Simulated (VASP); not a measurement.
# SrVO3 (Pm-3m) in VASP: notebook

Runs on SrVO3. Level: PBE. Tasks: single point.

All numbers are computed with VASP 6.6.1; they aren't measurements. Logs are shortened: lines on timing, memory, paths and dates and some standing lists are left out, and cuts for length are marked.

### 1 The cell of the first run

Symmetry: Pm-3m, No. 221, cubic system. Conventional cell: a = 3.858 Å, b = 3.858 Å, c = 3.858 Å, α = 90.00°, β = 90.00°, γ = 90.00°. Within 3.6 Å of Sr (site symmetry m-3m) lie 12 O at 2.73 Å and 8 V at 3.34 Å. V (site symmetry m-3m) has 6 O at 1.93 Å within 2.6 Å. O (site symmetry 4/mmm) has 2 V at 1.93 Å within 2.6 Å.

### 2 Single point, PBE, non-collinear spin, typed start, spin-orbit coupling

INCAR

```
PREC = Accurate ; ENCUT = 520
EDIFF = 1E-6 ; ISMEAR = 0
SIGMA = 0.05 ; LREAL = F
LASPH = T ; NELM = 150
ALGO = Normal ; ISIF = 2
LWAVE = F ; LCHARG = T
MAGMOM = 0 0 0 0 0 0.14 0 0 0 0 0 0 0 0 0 ; LORBIT = 11
LSORBIT = T ; GGA_COMPAT = F
LORBMOM = T ; LMAXMIX = 4
GGA = PE ; LVHAR = T
NBANDS = 56
```

KPOINTS

```
regular mesh
0
Gamma
  8 8 8
```

POSCAR

```
SrVO3
1.0
    3.8579964590      0.0000000000      0.0000000000
    0.0000000000      3.8579964590      0.0000000000
    0.0000000000      0.0000000000      3.8579964590
Sr V O
1 1 3
Direct
    0.5000000000      0.5000000000      0.5000000000
    0.0000000000      0.0000000000      0.0000000000
    0.5000000000      0.0000000000      0.0000000000
    0.0000000000      0.5000000000      0.0000000000
    0.0000000000      0.0000000000      0.5000000000
```

Potentials or basis: VASP PAW PBE potentials, release 64 (Sr_sv, V_sv, O).

Started as:

```
> cat potpaw_PBE.64/Sr_sv/POTCAR potpaw_PBE.64/V_sv/POTCAR potpaw_PBE.64/O/POTCAR > POTCAR
> mpirun -np 1 vasp_ncl > vasp.out
```

OUTCAR:

```text
PREC = Accurate
   ENCUT = 520
   EDIFF = 1E-6
   ISMEAR = 0
   LREAL = F
   LASPH = T
   NELM = 150
   ISIF = 2
   LORBIT = 11
   LSORBIT = T
   GGA = PE

 ion  position               nearest neighbor table
   1  0.500  0.500  0.500-   3 2.73   4 2.73   5 2.73   3 2.73   4 2.73   3 2.73   5 2.73   3 2.73
                             4 2.73   5 2.73   4 2.73   5 2.73   2 3.34   2 3.34   2 3.34   2 3.34
   2  0.000  0.000  0.000-   3 1.93   4 1.93   5 1.93   5 1.93   4 1.93   3 1.93   1 3.34   1 3.34
                             1 3.34   1 3.34   1 3.34   1 3.34   1 3.34   1 3.34
   3  0.500  0.000  0.000-   2 1.93   2 1.93   1 2.73   1 2.73   1 2.73   1 2.73
   4  0.000  0.500  0.000-   2 1.93   2 1.93   1 2.73   1 2.73   1 2.73   1 2.73
   5  0.000  0.000  0.500-   2 1.93   2 1.93   1 2.73   1 2.73   1 2.73   1 2.73

  LATTYP: Found a simple cubic cell.
 ALAT       =     3.8579964590

  Lattice vectors:

 A1 = (   3.8579964590,   0.0000000000,   0.0000000000)
 A2 = (   0.0000000000,   3.8579964590,   0.0000000000)
 A3 = (   0.0000000000,   0.0000000000,   3.8579964590)

Analysis of symmetry for initial positions (statically):
=====================================================================
 Subroutine PRICEL returns:
 Original cell was already a primitive cell.

 Routine SETGRP: Setting up the symmetry group for a
 simple cubic supercell.

 Subroutine GETGRP returns: Found 48 space group operations
 (whereof 48 operations were pure point group operations)
 out of a pool of 48 trial point group operations.

The static configuration has the point symmetry O_h .

Analysis of symmetry for dynamics (positions and initial velocities):
=====================================================================
 Subroutine PRICEL returns:
 Original cell was already a primitive cell.

 Routine SETGRP: Setting up the symmetry group for a
 simple cubic supercell.

 Subroutine GETGRP returns: Found 48 space group operations
 (whereof 48 operations were pure point group operations)
 out of a pool of 48 trial point group operations.

The dynamic configuration has the point symmetry O_h .

Analysis of structural, dynamic, and magnetic symmetry:
=====================================================================
 Subroutine PRICEL returns:
 Original cell was already a primitive cell.

 Routine SETGRP: Setting up the symmetry group for a
 simple cubic supercell.

 Subroutine GETGRP returns: Found  8 space group operations
 (whereof  8 operations were pure point group operations)
 out of a pool of 48 trial point group operations.

The overall configuration has the point symmetry C_4h.

 Subroutine INISYM returns: Found  8 space group operations
 (whereof  8 operations are pure point group operations),
 and found     1 'primitive' translations

----------------------------------------------------------------------------------------

                                     Primitive cell

  volume of cell :      57.4229

  direct lattice vectors                    reciprocal lattice vectors
     3.857996459  0.000000000  0.000000000     0.259201897  0.000000000  0.000000000
     0.000000000  3.857996459  0.000000000     0.000000000  0.259201897  0.000000000
     0.000000000  0.000000000  3.857996459     0.000000000  0.000000000  0.259201897

  length of vectors
     3.857996459  3.857996459  3.857996459     0.259201897  0.259201897  0.259201897

  position of ions in fractional coordinates (direct lattice)
     0.500000000  0.500000000  0.500000000
     0.000000000  0.000000000  0.000000000
     0.500000000  0.000000000  0.000000000
     0.000000000  0.500000000  0.000000000
     0.000000000  0.000000000  0.500000000

  ion indices of the primitive-cell ions
   primitive index   ion index
                 1           1
                 2           2
                 3           3
                 4           4
                 5           5

----------------------------------------------------------------------------------------
[... 126 lines left out ...]
 fundamental gap:      0.0143021178
 Fermi energy:         6.2629667787

 k-point     1 :       0.0000    0.0000    0.0000
  band No.  band energies     occupation
      1     -59.7832      1.00000
      2     -59.6302      1.00000
      3     -34.1149      1.00000
      4     -34.0660      1.00000
      5     -33.3369      1.00000
      6     -33.2810      1.00000
[... 1333 lines left out ...]
     52      11.3047      0.00000
     53      11.6772      0.00000

 [... further k-points ...]

 [bands above 53 left out]

------------------------ aborting loop because EDIFF is reached ----------------------------------------

  FORCE on cell =-STRESS in cart. coord.  units (eV):
  Direction    XX          YY          ZZ          XY          YZ          ZX
  --------------------------------------------------------------------------------------
  -------------------------------------------------------------------------------------
  Total        0.3173239      0.3173239      0.3169228      0.0000002     -0.0000000      0.0000000
  in kB        8.8537633      8.8537633      8.8425727      0.0000047     -0.0000000      0.0000000
  external PRESSURE =       8.8500331 kB  Pullay stress =       0.0000000 kB

 VOLUME and BASIS-vectors are now :
 -----------------------------------------------------------------------------
  energy-cutoff  :      520.00
  volume of cell :       57.42
      direct lattice vectors                 reciprocal lattice vectors
     3.857996459  0.000000000  0.000000000     0.259201897  0.000000000  0.000000000
     0.000000000  3.857996459  0.000000000     0.000000000  0.259201897  0.000000000
     0.000000000  0.000000000  3.857996459     0.000000000  0.000000000  0.259201897

 POSITION                                       TOTAL-FORCE (eV/Angst)
 -----------------------------------------------------------------------------------
      1.92900      1.92900      1.92900         0.000000      0.000000      0.000000
      0.00000      0.00000      0.00000         0.000000      0.000000      0.000000
      1.92900      0.00000      0.00000         0.000000      0.000000      0.000000
      0.00000      1.92900      0.00000         0.000000      0.000000      0.000000
      0.00000      0.00000      1.92900         0.000000      0.000000      0.000000
 -----------------------------------------------------------------------------------
    total drift:                                0.000000     -0.000000     -0.000000

  FREE ENERGIE OF THE ION-ELECTRON SYSTEM (eV)
  ---------------------------------------------------
  free  energy   TOTEN  =       -39.3736527225 eV

  energy  without entropy=      -39.3698708809  energy(sigma->0) =      -39.37176180

 orbital moment (x)

 # of ion     p       d       tot
 ----------------------------------------
  1         0.000   0.000   0.000
  2         0.000  -0.000  -0.000
  3        -0.000   0.000  -0.000
  4         0.000   0.000   0.000
  5        -0.000   0.000  -0.000
 ----------------------------------------
           -0.000  -0.000  -0.000

 orbital moment (y)

 # of ion     p       d       tot
 ----------------------------------------
  1         0.000   0.000   0.000
  2         0.000  -0.000  -0.000
  3         0.000   0.000   0.000
  4        -0.000   0.000  -0.000
  5        -0.000   0.000  -0.000
 ----------------------------------------
           -0.000  -0.000  -0.000

 orbital moment (z)

 # of ion     p       d       tot
 ----------------------------------------
  1         0.000   0.000   0.000
  2        -0.000  -0.010  -0.010
  3         0.000   0.000   0.000
  4         0.000   0.000   0.000
  5        -0.001   0.000  -0.001
 ----------------------------------------
           -0.001  -0.010  -0.011

 Spin-Orbit-Coupling matrix elements

 Ion:    1  E_soc:     -0.1742345
 l=   1
     0.0000000    -0.0290190    -0.0290187
    -0.0290190     0.0000000    -0.0290190
    -0.0290187    -0.0290190     0.0000000
 l=   2
     0.0000000    -0.0000048     0.0000000    -0.0000048    -0.0000152
    -0.0000048     0.0000000    -0.0000115    -0.0000049    -0.0000038
     0.0000000    -0.0000115     0.0000000    -0.0000115     0.0000000
    -0.0000048    -0.0000049    -0.0000115     0.0000000    -0.0000038
    -0.0000152    -0.0000038     0.0000000    -0.0000038     0.0000000
 l=   3
     0.0000000     0.0000000     0.0000000     0.0000000     0.0000000     0.0000000     0.0000000
     0.0000000     0.0000000     0.0000000     0.0000000     0.0000000     0.0000000     0.0000000
     0.0000000     0.0000000     0.0000000     0.0000000     0.0000000     0.0000000     0.0000000
     0.0000000     0.0000000     0.0000000     0.0000000     0.0000000     0.0000000     0.0000000
[... 69 lines left out ...]
 l=   2
     0.0000000     0.0000000     0.0000000     0.0000000     0.0000000
     0.0000000     0.0000000     0.0000000     0.0000000     0.0000000
     0.0000000     0.0000000     0.0000000     0.0000000     0.0000000
     0.0000000     0.0000000     0.0000000     0.0000000     0.0000000
     0.0000000     0.0000000     0.0000000     0.0000000     0.0000000
 l=   3
     0.0000000     0.0000000     0.0000000     0.0000000     0.0000000     0.0000000     0.0000000
     0.0000000     0.0000000     0.0000000     0.0000000     0.0000000     0.0000000     0.0000000
     0.0000000     0.0000000     0.0000000     0.0000000     0.0000000     0.0000000     0.0000000
     0.0000000     0.0000000     0.0000000     0.0000000     0.0000000     0.0000000     0.0000000
     0.0000000     0.0000000     0.0000000     0.0000000     0.0000000     0.0000000     0.0000000
     0.0000000     0.0000000     0.0000000     0.0000000     0.0000000     0.0000000     0.0000000
     0.0000000     0.0000000     0.0000000     0.0000000     0.0000000     0.0000000     0.0000000

 total charge

# of ion       s       p       d       tot
------------------------------------------
    1        1.999   5.820   0.213   8.032
    2        2.281   6.339   2.938  11.558
    3        1.564   3.476   0.000   5.040
    4        1.564   3.476   0.000   5.040
    5        1.564   3.476   0.000   5.040
--------------------------------------------------
tot          8.971  22.587   3.151  34.709

 magnetization (x)

# of ion       s       p       d       tot
------------------------------------------
    1        0.000   0.000  -0.000  -0.000
    2        0.000   0.000  -0.000  -0.000
    3        0.000   0.000   0.000   0.000
    4        0.000   0.000   0.000   0.000
    5        0.000   0.000   0.000   0.000
--------------------------------------------------
tot          0.000   0.000  -0.000  -0.000

 magnetization (y)

# of ion       s       p       d       tot
------------------------------------------
    1        0.000   0.000   0.000   0.000
    2        0.000  -0.000   0.000   0.000
    3        0.000   0.000   0.000   0.000
    4        0.000   0.000   0.000   0.000
    5        0.000  -0.000   0.000  -0.000
--------------------------------------------------
tot          0.000   0.000   0.000   0.000

 magnetization (z)

# of ion       s       p       d       tot
------------------------------------------
    1       -0.000  -0.000   0.000   0.000
    2        0.001   0.001   0.139   0.141
    3       -0.000   0.001   0.000   0.001
    4       -0.000   0.001   0.000   0.001
    5       -0.000   0.001   0.000   0.001
--------------------------------------------------
tot          0.001   0.003   0.139   0.143
```

It took 15 min on 1 thread of Oxide Virtual Turin-like, shared host; peak memory 0.53 GiB.

What came out:

| Property | Result |
| --- | --- |
| Free energy | -39.3737 eV |
| Pressure | 0.9 GPa |
| Net moment | 0.15 μB per cell |
| Valence electrons inside the program's atomic spheres | Sr 8.03; V 11.56; O 5.04 |

Moments on the atoms (μB; x, y, z):
```
Sr  0.00 0.00 0.00
V   0.00 0.00 0.14
O   0.00 0.00 0.00
O   0.00 0.00 0.00
O   0.00 0.00 0.00
```

### 3 Single point, PBE, non-collinear spin, typed start, spin-orbit coupling (11.71 Å³/atom)

This run uses another cell than the first one, of 11.71 Å³/atom.

INCAR

```
SYSTEM = SrVO3
PREC = Accurate ; ENCUT = 520
EDIFF = 1E-7 ; ISMEAR = 0
SIGMA = 0.05 ; LREAL = .FALSE.
LASPH = .TRUE. ; NELM = 150
ALGO = Normal ; ISIF = 2
LWAVE = .FALSE. ; LCHARG = .TRUE.
LNONCOLLINEAR = .TRUE. ; MAGMOM = 0 0 0 0 0 0.14 0 0 0 0 0 0 0 0 0
LORBIT = 11 ; LSORBIT = .TRUE.
GGA_COMPAT = .FALSE. ; LORBMOM = .TRUE.
LMAXMIX = 4 ; GGA = PE
LVHAR = .TRUE. ; NBANDS = 56
```

KPOINTS

```
regular mesh
0
G
  8 8 8
  0 0 0
```

POSCAR: that of step 2 with these lines changed.

```diff
@@ -2,5 +2,5 @@
 1.0
-    3.8579964590      0.0000000000      0.0000000000
-    0.0000000000      3.8579964590      0.0000000000
-    0.0000000000      0.0000000000      3.8579964590
+    3.8835468490      0.0000000000      0.0000000000
+    0.0000000000      3.8835468490      0.0000000000
+    0.0000000000      0.0000000000      3.8835468490
 Sr V O
```

Potentials or basis: VASP PAW PBE potentials, release 64 (Sr_sv, V_sv, O).

Started as:

```
> cat potpaw_PBE.64/Sr_sv/POTCAR potpaw_PBE.64/V_sv/POTCAR potpaw_PBE.64/O/POTCAR > POTCAR
> mpirun -np 1 vasp_ncl > vasp.out
```

Wall time 19 min (1 thread of Oxide Virtual Turin-like, shared host); peak memory 0.54 GiB.

Results (log left out):

| Item | Value |
| --- | --- |
| Free energy | -39.3684 eV |
| Pressure | -2.6 GPa |
| Net moment | 0.15 μB per cell |
| Valence electrons inside the program's atomic spheres | Sr 8.02; V 11.51; O 5.03 |

Moments on the atoms (μB; x, y, z):
```
Sr  0.00 0.00 0.00
V   0.00 0.00 0.14
O   0.00 0.00 0.00
O   0.00 0.00 0.00
O   0.00 0.00 0.00
```
